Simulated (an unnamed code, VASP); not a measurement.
**C: VASP beside the unnamed code**

```xyz
2
Lattice="0.0000 1.7834 1.7834 1.7834 0.0000 1.7834 1.7834 1.7834 0.0000" Properties=species:S:1:pos:R:3 pbc="T T T"
C     1.7834    1.7834    1.7834
C     2.6751    2.6751    2.6751
```

Alike in both runs: task single point; functional RPBE; k mesh 8 × 8 × 8; occupations gaussian, width 0.1 eV; no spin polarisation.

|  | VASP | unnamed code |
| --- | --- | --- |
| version | VASP 6.6.1 | unnamed code |
| potentials or method | VASP PAW PBE potentials, release 64 (C) | scalar-relativistic, plane waves, PAW |
| plane-wave cutoff (eV) | 600 | 420 |
| valence electrons in the cell | 8 | 8 |

The unnamed code gave:

* gap on the k mesh at the Fermi level (eV): 4.14
* least direct gap on the mesh (eV): 5.60
* pressure (GPa): 8.0

Problem. What did VASP give for the same quantities?

Solution. gap on the k mesh at the Fermi level (eV): 4.13; least direct gap on the mesh (eV): 5.59; pressure (GPa): 7.7.

VASP's potentials were made for PBE, not for RPBE.

How long it took:

- unnamed code: 0.41 s of wall time on 2 threads of an AMD EPYC 7R43 (Zen 3), started by `dft run input.yaml --threads 2 --pin off --max-ram 6144MiB --backend cpu --events-out ev --progress --plain --runs-dir out`.

Each run was timed once on a shared host, so it is rough. A run may also have computed things that aren't shown. The unnamed code was a development build. These times show the scale of the cost.
